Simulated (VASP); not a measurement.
A run of VASP 6.6.1:

The input INCAR:

```
SYSTEM = LiSi8O16
ALGO     = Normal         ! electronic algorithm
EDIFF    = 1E-7           ! SCF threshold, eV
ENCUT    = 520            ! plane-wave cutoff, eV
GGA      = PE             ! functional
ISIF     = 2              ! what is computed and relaxed
ISMEAR   = -1             ! smearing method
LASPH    = .True.         ! aspherical terms in the spheres
LCHARG   = .True.         ! write CHGCAR
LELF     = .True.         ! ELF
LREAL    = Auto         
LVHAR    = .True.       
LWAVE    = .False.        ! write WAVECAR
NBANDS   = 84             ! bands
NELECT   = 130.0        
NELM     = 80             ! most SCF steps
PREC     = Accurate       ! precision mode
SIGMA    = 0.01           ! smearing width, eV
```

KPOINTS

```
Automatic mesh
0
Gamma
  1 1 1
  0.25 0.25 0.25
```

Contents of POSCAR:

```
LiSi8O16
1.0
    0.0000000000      5.0813926900      7.0944098900
    5.0813926900      0.0000000000      7.0944098900
    5.0813926900      5.0813926900      0.0000000000
Si O Li
8 16 1
Direct
    0.2454245352      0.2543447275      0.4562157862
    0.7475009757      0.7548105859      0.9511034280
    0.0744329429      0.6731682082      0.1225071601
    0.5782453780      0.1704463500      0.6223884584
    0.4155459085      0.8317514901      0.3767827395
    0.9119930740      0.3339426891      0.8784763023
   -0.0016214232     -0.0023113915      0.2925751224
    0.4943128942      0.4970135317      0.7997693390
    0.0509578395      0.2692090292      0.6485078812
    0.5883913882      0.7402637285      0.1702514161
    0.4923908783      0.3259022694      0.7660918626
    0.9912430156      0.8257816841      0.2682664123
    0.3933158046      0.2775457715      0.5043867109
    0.8965962356      0.7787962472      0.9986032869
    0.1966440761      0.8810473907      0.3943000181
    0.6918680542      0.3822720249      0.8993797579
    0.0220469344      0.1463762352      0.0690806419
    0.5335022051      0.6343544776      0.5669264256
    0.3819376524      0.0360049314      0.3835426474
    0.8861400989      0.5365453896      0.8761828599
    0.2830001284      0.6398406859      0.9543893794
    0.7856485080      0.1459152305      0.4505127932
    0.1125123857      0.4515914739      0.2758464995
    0.6271803978      0.9481872752      0.7690769735
   -0.1591608651      0.4388761664      0.4325430035
```

Potentials or basis: VASP PAW PBE potentials, release 64 (Si, O, Li_sv).

Run with:

```console
$ cat potpaw_PBE.64/Si/POTCAR potpaw_PBE.64/O/POTCAR potpaw_PBE.64/Li_sv/POTCAR > POTCAR
$ mpirun -np 1 vasp_std > vasp.out
```

Hardware: 1 thread of Intel(R) Xeon(R) Platinum 8488C (Sapphire Rapids), on a shared host.

Problem. How long does it take, and how much memory?

Solution. It took 7.6 min on 1 thread of Intel(R) Xeon(R) Platinum 8488C (Sapphire Rapids) (shared host), peak memory 0.57 GiB. Counts: scf iterations 16, k points 4.
